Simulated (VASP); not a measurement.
# Ta (Im-3m) in VASP: single point with PBE

Aim: the single point of Ta with PBE.

Everything below comes from runs of VASP 6.6.1. Logs are shortened: lines on timing, memory, paths and dates and some standing lists are left out, and cuts for length are marked.

## Step 1: The cell of the first run

Symmetry: Im-3m, No. 229, cubic system. Conventional cell: a = 3.319 Å, b = 3.319 Å, c = 3.319 Å, α = 90.00°, β = 90.00°, γ = 90.00°. Ta (site symmetry m-3m) has 14 Ta at 2.87 to 3.32 Å within 3.8 Å.

## Step 2: Single point, PBE

INCAR

```
SYSTEM = Ta
ALGO     = Normal         ! electronic algorithm
EDIFF    = 1E-6           ! SCF threshold, eV
ENCUT    = 500            ! plane-wave cutoff, eV
GGA      = PE             ! functional
GGA_COMPAT= .False.      
ISIF     = 2              ! what is computed and relaxed
ISMEAR   = 0              ! smearing method
ISYM     = 0            
LASPH    = .True.         ! aspherical terms in the spheres
LCHARG   = .False.        ! write CHGCAR
LREAL    = .False.        ! projectors in reciprocal space
LWAVE    = .False.        ! write WAVECAR
NBANDS   = 12             ! bands
NELM     = 120            ! most SCF steps
PREC     = Accurate       ! precision mode
SIGMA    = 0.1            ! smearing width, eV
```

KPOINTS

```
k-points
0
Gamma
  13 13 15
  0 0 0
```

POSCAR

```
Ta
1.0
    2.8741561407      0.0000000000      0.0000000000
   -0.9580520469      2.7097803963      0.0000000000
    0.9580520469      1.3548901982      2.3467386619
Ta
1
Direct
    0.0000000000      0.0000000000      0.0000000000
```

Potentials or basis: VASP PAW PBE potentials, release 64 (Ta_pv).

On the command line:

```sh
$ cat potpaw_PBE.64/Ta_pv/POTCAR > POTCAR
$ mpirun -np 1 vasp_std > vasp.out
```

OUTCAR:

```text
SYSTEM = Ta
   EDIFF = 1E-6
   ENCUT = 500
   GGA = PE
   ISIF = 2
   ISMEAR = 0
   ISYM = 0
   LASPH = .True.
   LREAL = .False.
   NELM = 120
   PREC = Accurate

 ion  position               nearest neighbor table
   1  0.000  0.000  0.000-

IMPORTANT INFORMATION: All symmetrisations will be switched off!
NOSYMM: (Re-)initialisation of all symmetry stuff for point group C_1.

----------------------------------------------------------------------------------------

                                     Primitive cell

  volume of cell :      18.2772

  direct lattice vectors                    reciprocal lattice vectors
     2.874156141  0.000000000  0.000000000     0.347928210  0.123011198 -0.213061645
    -0.958052047  2.709780396  0.000000000     0.000000000  0.369033595 -0.213061645
     0.958052047  1.354890198  2.346738662     0.000000000  0.000000000  0.426123290

  length of vectors
     2.874156141  2.874156141  2.874156141     0.426123290  0.426123290  0.426123290

  position of ions in fractional coordinates (direct lattice)
     0.000000000  0.000000000  0.000000000

  ion indices of the primitive-cell ions
   primitive index   ion index
                 1           1

----------------------------------------------------------------------------------------

 KPOINTS: k-points

Automatic generation of k-mesh.
 Grid dimensions read from file:
 generate k-points for:   13   13   15

 Generating k-lattice:

  Cartesian coordinates                     Fractional coordinates (reciprocal lattice)
     0.026763708  0.009462400 -0.016389357     0.076923077  0.000000000  0.000000000
     0.000000000  0.028387200 -0.016389357     0.000000000  0.076923077  0.000000000
     0.000000000  0.000000000  0.028408219     0.000000000  0.000000000  0.066666667

  Length of vectors
     0.032778715  0.032778715  0.028408219

  Shift w.r.t. Gamma in fractional coordinates (k-lattice)
     0.000000000  0.000000000  0.000000000

 -----------------------------------------------------------------------------
|                                                                             |
|           W    W    AA    RRRRR   N    N  II  N    N   GGGG   !!!           |
|           W    W   A  A   R    R  NN   N  II  NN   N  G    G  !!!           |
|           W    W  A    A  R    R  N N  N  II  N N  N  G       !!!           |
|           W WW W  AAAAAA  RRRRR   N  N N  II  N  N N  G  GGG   !            |
|           WW  WW  A    A  R   R   N   NN  II  N   NN  G    G                |
|           W    W  A    A  R    R  N    N  II  N    N   GGGG   !!!           |
|                                                                             |
|     Your reciprocal lattice and k-lattice belong to different lattice       |
|     classes:                                                                |
|                                                                             |
|        The reciprocal lattice is face-centered cubic,                       |
|        whereas your k-lattice is base-centered monoclinic.                  |
|                                                                             |
|     Results are often still useful ...                                      |
|                                                                             |
 -----------------------------------------------------------------------------

 WARNING: IBZKPT: internal override: KBLOWUP is changed to .FALSE.
      ... skipping the blow-up phase ...

 Subroutine IBZKPT returns following result:
 ===========================================

 Found   1268 irreducible k-points:

 Following reciprocal coordinates:
            Coordinates               Weight
  0.000000  0.000000  0.000000      1.000000
  0.076923  0.000000  0.000000      2.000000
  0.153846  0.000000 -0.000000      2.000000
  0.230769  0.000000  0.000000      2.000000
  0.307692  0.000000 -0.000000      2.000000
  0.384615 -0.000000 -0.000000      2.000000
[... 16 lines left out ...]
  0.153846  0.153846  0.000000      2.000000
  0.230769  0.153846  0.000000      2.000000
 [... further k-points ...]
   k-points           NKPTS =   1268   k-points in BZ     NKDIM =   1268   number of bands    NBANDS=     12
   number of dos      NEDOS =    301   number of ions     NIONS =      1
   total plane-waves  NPLWV =  13824
   dimension x,y,z NGX =    24 NGY =   24 NGZ =   24
   dimension x,y,z NGXF=    48 NGYF=   48 NGZF=   48
   ions per type =               1
   NGX,Y,Z   is equivalent  to a cutoff of  13.88, 13.88, 13.88 a.u.
   NGXF,Y,Z  is equivalent  to a cutoff of  27.76, 27.76, 27.76 a.u.
 SYSTEM =  Ta
   PREC   = accura    normal or accurate (medium, high low for compatibility)
   ISTART =      0    job   : 0-new  1-cont  2-samecut
   ICHARG =      2    charge: 1-file 2-atom 10-const
   ISPIN  =      1    spin polarized calculation?
   LNONCOLLINEAR =      F non collinear calculations
   LSORBIT =      F    spin-orbit coupling
   LASPH  =      T    aspherical Exc in radial PAW
   ENCUT  =  500.0 eV  36.75 Ry    6.06 a.u.   5.24  5.24  5.24*2*pi/ulx,y,z
   NELM   =    120;   NELMIN=  2; NELMDL= -5     # of ELM steps
   EDIFF  = 0.1E-05   stopping-criterion for ELM
   LREAL  =      F    real-space projection
   EDIFFG = 0.1E-04   stopping-criterion for IOM
   NSW    =      0    number of steps for IOM
   IBRION =     -1    ionic relax: 0-MD 1-quasi-New 2-CG
   NFREE  =      0    steps in history (QN), initial steepest desc. (CG)
   ISIF   =      2    stress and relaxation
   ISYM   =      0    0-nonsym 1-usesym 2-fastsym
   POTIM  = 0.5000    time-step for ionic-motion
   TEBEG  =    0.0;   TEEND  =   0.0 temperature during run
   PSTRESS=    0.0 pullay stress
   NELECT =      11.0000    total number of electrons
   NUPDOWN=      -1.0000    fix difference up-down
   EMIN   =  10.00;   EMAX   =-10.00  energy-range for DOS
   EFERMI =   0.00;   METHOD = LEGACY
   ISMEAR =     0;   SIGMA  =   0.10  broadening in eV -4-tet -1-fermi 0-gaus
   EFERMI_NEDOS =   21; number of points for ismear=-14 and -15
   IALGO  =     38    algorithm
   IMIX   =      4    mixing-type and parameters
     AMIX     =   0.40;   BMIX     =  1.00
     AMIX_MAG =   1.60;   BMIX_MAG =  1.00
  volume/ion in A,a.u.               =      18.28       123.34
  Fermi-wavevector in a.u.,A,eV,Ry     =   1.382195  2.611970 25.993429  1.910463
  Thomas-Fermi vector in A             =   2.506909
   LORBIT       =      0    0 simple, 1 ext, 2 COOP (PROOUT), +10 PAW based schemes
   GGA     = PE    functional components
   LHFCALC =     F    Hartree Fock is set to
   AEXX    =    0.0000 exact exchange contribution
   IVDW    =     0    specifies the selected vdW correction
   LEPSILON=     F    determine dielectric tensor
   LRPA    =     F    only Hartree local field effects (RPA)
 non-spin polarized calculation
 Gauss-broadening in eV      SIGMA  =   0.10
  energy-cutoff  :      500.00
  volume of cell :       18.28
 maximum number of plane-waves:       478
 NGX is ok and might be reduce to    24

 number of electron      11.0000001 magnetization

 Free energy of the ion-electron system (eV)
  ---------------------------------------------------
  ext. energy  EPLUGINS =         0.00000000
  ---------------------------------------------------
  free energy    TOTEN  =       -11.81581234 eV

  energy without entropy =      -11.80914337  energy(sigma->0) =      -11.81247785

 E-fermi :   5.3508     XC(G=0): -12.5443

 val. band max:        5.3503597408   @ k =   0.3077   0.3077   0.4667
 cond. band min:       5.3521785432   @ k =   0.0000   0.0000   0.3333
 fundamental gap:      0.0018188024
 Fermi energy:         5.3508243685

 k-point     1 :       0.0000    0.0000    0.0000
  band No.  band energies     occupation
      1     -27.7688      2.00000
      2     -27.7658      2.00000
      3     -27.7639      2.00000
      4      -2.4915      2.00000
      5       6.0976      0.00000
      6       6.1006      0.00000
      7       6.1029      0.00000
      8       9.3216      0.00000
      9       9.3226      0.00000
     10      20.3093      0.00000
     11      20.3097      0.00000
     12      20.3124      0.00000

 k-point     2 :       0.0769    0.0000    0.0000
  band No.  band energies     occupation
      1     -27.8351      2.00000
      2     -27.7879      2.00000
      3     -27.7668      2.00000
      4      -2.2329      2.00000
      5       5.9331      0.00000
      6       6.0480      0.00000
      7       6.3548      0.00000
      8       9.0639      0.00000
      9       9.3238      0.00000
     10      20.0084      0.00000
     11      20.5370      0.00000
     12      20.7649      0.00000

 k-point     3 :       0.1538    0.0000   -0.0000
  band No.  band energies     occupation
      1     -28.0235      2.00000
      2     -27.8467      2.00000
      3     -27.7679      2.00000
      4      -1.5084      2.00000
      5       5.5060      0.02822
      6       5.8002      0.00000
      7       7.1013      0.00000
      8       8.6883      0.00000
      9       9.3532      0.00000
     10      20.0076      0.00000
     11      20.9652      0.00000
     12      22.0471      0.00000
[... 286 lines left out ...]
 k-point    23 :       0.1538    0.1538    0.0000
  band No.  band energies     occupation
      1     -28.3788      2.00000
      2     -27.9456      2.00000
      3     -27.8279      2.00000
      4       0.1167      2.00000
      5       4.8394      2.00000
      6       4.9441      2.00000
      7       8.3122      0.00000
      8       9.1755      0.00000
      9       9.8830      0.00000
     10      20.0004      0.00000
     11      20.8149      0.00000
     12      22.0235      0.00000

 k-point    24 :       0.2308    0.1538    0.0000
  band No.  band energies     occupation
      1     -28.5679      2.00000
      2     -28.0506      2.00000
      3     -27.8439      2.00000
      4       1.1075      2.00000
      5       4.3720      2.00000
      6       4.7772      2.00000
      7       8.5248      0.00000
      8      10.0734      0.00000
      9      10.7979      0.00000
     10      19.0899      0.00000
     11      20.0168      0.00000
     12      21.2366      0.00000

 [... further k-points ...]

------------------------ aborting loop because EDIFF is reached ----------------------------------------

  FORCE on cell =-STRESS in cart. coord.  units (eV):
  Direction    XX          YY          ZZ          XY          YZ          ZX
  --------------------------------------------------------------------------------------
  -------------------------------------------------------------------------------------
  Total        0.0558132      0.0412450      0.0342411     -0.0206070     -0.0144680     -0.0102298
  in kB        4.8925822      3.6155347      3.0015703     -1.8064099     -1.2682615     -0.8967426
  external PRESSURE =       3.8365624 kB  Pullay stress =       0.0000000 kB

 VOLUME and BASIS-vectors are now :
 -----------------------------------------------------------------------------
  energy-cutoff  :      500.00
  volume of cell :       18.28
      direct lattice vectors                 reciprocal lattice vectors
     2.874156141  0.000000000  0.000000000     0.347928210  0.123011198 -0.213061645
    -0.958052047  2.709780396  0.000000000     0.000000000  0.369033595 -0.213061645
     0.958052047  1.354890198  2.346738662     0.000000000  0.000000000  0.426123290

 POSITION                                       TOTAL-FORCE (eV/Angst)
 -----------------------------------------------------------------------------------
      0.00000      0.00000      0.00000         0.000000     -0.000000      0.000000
 -----------------------------------------------------------------------------------
    total drift:                                0.000000     -0.000000      0.000000

  FREE ENERGIE OF THE ION-ELECTRON SYSTEM (eV)
  ---------------------------------------------------
  free  energy   TOTEN  =       -11.8158123424 eV

  energy  without entropy=      -11.8091433667  energy(sigma->0) =      -11.81247785
```

Wall time 2.1 min (1 thread of Intel Xeon 8481C, shared host); peak memory 0.36 GiB.

What came out:

```
Free energy            : -11.8158 eV
Pressure               : 0.4 GPa
Band gap on the k mesh : zero (an odd number of electrons rules out a gap without spin polarisation)
```

Caveat: spin-orbit coupling is left out, which moves the levels of the heavy elements.
